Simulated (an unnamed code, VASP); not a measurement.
**One calculation of Fe3Ge, two programs**

File INCAR:

```
SYSTEM = Fe3Ge
ALGO = Fast ; EDIFF = 1E-6
ENCUT = 520 ; GGA = PS
ISIF = 2 ; ISMEAR = -1
ISPIN = 2 ; LASPH = .TRUE.
LCHARG = .FALSE. ; LMAXMIX = 4
LORBIT = 11 ; LREAL = .FALSE.
LWAVE = .FALSE. ; MAGMOM = 0 3 3 3
NBANDS = 31 ; NELM = 150
PREC = Accurate ; SIGMA = 0.05
```

The input KPOINTS:

```
k-points
0
G
  8 8 8
  0 0 0
```

POSCAR

```
Fe3Ge
1.0
    0.0000000000      2.8755854299      2.8755854299
    2.8755854299      0.0000000000      2.8755854299
    2.8755854299      2.8755854299      0.0000000000
Ge Fe
1 3
Direct
    0.0000000000      0.0000000000      0.0000000000
    0.7500000000      0.7500000000      0.7500000000
    0.2500000000      0.2500000000      0.2500000000
    0.5000000000      0.5000000000      0.5000000000
```

The input input.yaml:

```yaml
crystal:
  lattice:
    - [0.0, 2.8755854299, 2.8755854299]
    - [2.8755854299, 0.0, 2.8755854299]
    - [2.8755854299, 2.8755854299, 0.0]
  atoms:
    - { symbol: Ge, position: [0.0, 0.0, 0.0] }
    - { symbol: Fe, position: [0.75, 0.75, 0.75], spin: 3.0 }
    - { symbol: Fe, position: [0.25, 0.25, 0.25], spin: 3.0 }
    - { symbol: Fe, position: [0.5, 0.5, 0.5], spin: 3.0 }
hamiltonian:
  xc: pbesol
  pseudopotentials: { kind: paw }
magnetization:
  spin_polarized: true
kpoints:
  mp_grid: { grid: [8, 8, 8] }
scf:
  occupations: { method: fermi_dirac, width: 0.05 }
output:
  forces: true
  stress: true
  eigenvalues: true
  write_density: true
  write_potential: true
  elf: true
  volumetric_format: npy
```

Alike in both runs: task single point; functional PBEsol; k mesh 8 × 8 × 8; occupations fermi-dirac, width 0.05 eV; collinear spin.

```csv
,VASP,unnamed code
version,VASP 6.6.1,unnamed code
potentials or method,"VASP PAW PBE potentials, release 64 (Ge_d, Fe)",unnamed-code PAW
plane-wave cutoff (eV),520,420
valence electrons in the cell,38,62
```

|  | VASP | unnamed code | unnamed code less VASP |
| --- | --- | --- | --- |
| gap on the k mesh at the Fermi level (eV) | none | none | - |
| pressure (GPa) | -10.7 | -11.0 | -0.33 |
| net moment per atom (μB) | 1.42 | 1.41 | -0.006 |
| size of the moment on the site where the two differ most (μB) | 0.07 | 0.05 | -0.023 |

VASP's potentials were made for PBE, not for PBEsol. Site moments also hang on the region over which each program counts them. A gap of «none» marks a metal or a gap that the smearing closes. VASP's potentials hold 38 valence electrons a cell and the unnamed code's 62, so a difference there can come from the potentials and not from the codes.

Cost of the runs:

|  | VASP | unnamed code |
| --- | --- | --- |
| wall time | not given | 7.2 s |
| run on | 1 core | 2 threads |
| processor | Intel Xeon 8259CL | Arm Neoverse V2 |
| launch command | `mpirun -np 1 vasp_std > vasp.out` | `dft run input.yaml --threads 2 --pin off --max-ram 5632MiB --backend cpu --events-out ev --progress --plain --runs-dir out` |

Each time is that of a single run on a host shared with other jobs, which can slow it. A run may also have computed things that aren't shown. The unnamed code was a development build.
